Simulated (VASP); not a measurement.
Runs of VASP 6.6.1 on Sc. The structure is that of space group Fm-3m (No. 225), or close to it. The cells are those of the table. This isn't the form of Sc at room conditions, which is hcp.

```tsv
task	level	potentials or basis	cell	cutoff (eV)	gap on the mesh (eV)	pressure (GPa)	relaxed volume (Å³/atom)
single point	r2SCAN	VASP PAW PBE potentials, release 64 (Sc_sv)	a = 3.286, b = 3.286, c = 3.289 Å, angles 60.0, 60.0, 60.1°, 1 atom	520	none	(a)	-
single point	PBE	VASP PAW PBE potentials, release 64 (Sc_sv)	a = 3.267, b = 3.267, c = 3.270 Å, angles 60.0, 60.0, 60.1°, 1 atom	520	none	0.0	-
single point	LDA	VASP PAW LDA potentials, release 64 (Sc_sv)	a = 3.163, b = 3.163, c = 3.165 Å, angles 60.0, 60.0, 60.1°, 1 atom	520	none	0.1	-
relaxation of cell and atoms	LDA	VASP PAW LDA potentials, release 64 (Sc_sv)	relaxed from a = 3.202, b = 3.216, c = 3.226 Å, angles 61.4, 61.3, 62.2°, 1 atom	600	none	0.0	22.45
relaxation of cell and atoms	PBE	VASP PAW PBE potentials, release 64 (Sc_sv)	relaxed from a = 3.202, b = 3.216, c = 3.226 Å, angles 61.4, 61.3, 62.2°, 1 atom	600	none	0.0	24.70
```

Alike in all rows: no spin polarisation; k mesh 10 × 10 × 10; smearing fermi-dirac 0.05 eV.

**Question.** Fill in the values left out.

**Answer.** (a) 0.2.

Caveats: the PAW data sets were made with another functional, which shifts forces and pressure a little (at least some runs).

A gap of «none» marks levels without a gap at the run's occupations.

Wall time of the runs: LDA single point, 48 s; PBE single point, 71 s; r2SCAN single point, 3.6 min; LDA cell relaxation, 7.1 min; PBE cell relaxation, 8.8 min. They ran on one MPI rank of AMD EPYC 9R45 (Zen 5). Launch command: `mpirun -np 1 vasp_std > vasp.out`. Each time covers all that its run computed. The hosts were shared with other jobs, which can slow a run.
